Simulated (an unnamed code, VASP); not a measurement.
## One calculation of Sr7Tl, two programs

```
Sr Tl
1.0
     8.31032    0.00000    0.00000
    -4.15516    7.19695    0.00000
     0.00000    0.00000    6.61782
Sr Tl
7 1
Direct
  0.49961 0.99921 0.00000
  0.49961 0.50039 0.00000
  0.00079 0.50039 0.00000
  0.32344 0.16172 0.50000
  0.83828 0.16172 0.50000
  0.83828 0.67656 0.50000
  0.33333 0.66667 0.50000
  0.00000 0.00000 0.00000
```

Change from the starting cell: relaxed end of: species swapped into the Mg7Sn type (P-6m2, No. 187).

Alike in both runs: task single point; functional PBE; k mesh 3 × 3 × 4; occupations gaussian, width 0.1 eV; no spin polarisation.

|  | VASP | unnamed code |
| --- | --- | --- |
| version | VASP 6.6.1 | unnamed code |
| potentials or method | VASP PAW PBE potentials, release 64 (Sr_sv, Tl_d) | scalar-relativistic, plane waves, PAW |
| plane-wave cutoff (eV) | 520 | 420 |
| valence electrons in the cell | 83 | 83 |

```tsv
	VASP	unnamed code	unnamed code less VASP
gap on the k mesh at the Fermi level (eV)	none	none	-
pressure (GPa)	0.0	0.0	0.00
traceless stress, the component that is largest in VASP (GPa)	-0.08	-0.08	-0.002
rms of the force components (eV/Å)	0.005	0.005	+0.0001
```

Atom by atom the forces differ by 0.001 eV/Å (rms over components). A gap of «none» marks a metal or a gap that the smearing closes. With one functional, cell and mesh, what is left measures potentials, basis and numerics.

Neither program's run includes spin-orbit coupling.

Cost of the runs:

- unnamed code: 1.9 s of wall time on 4 threads of an AMD EPYC 9R45 (Zen 5), started by `dft run input.yaml --threads 4 --pin off --max-ram 8192MiB --backend cpu --events-out ev --progress --plain --runs-dir out`.

Each run was timed once on a host shared with other jobs, which can slow it. A time includes anything else that the run computed. The unnamed code was a development build. These times show the scale of the cost.
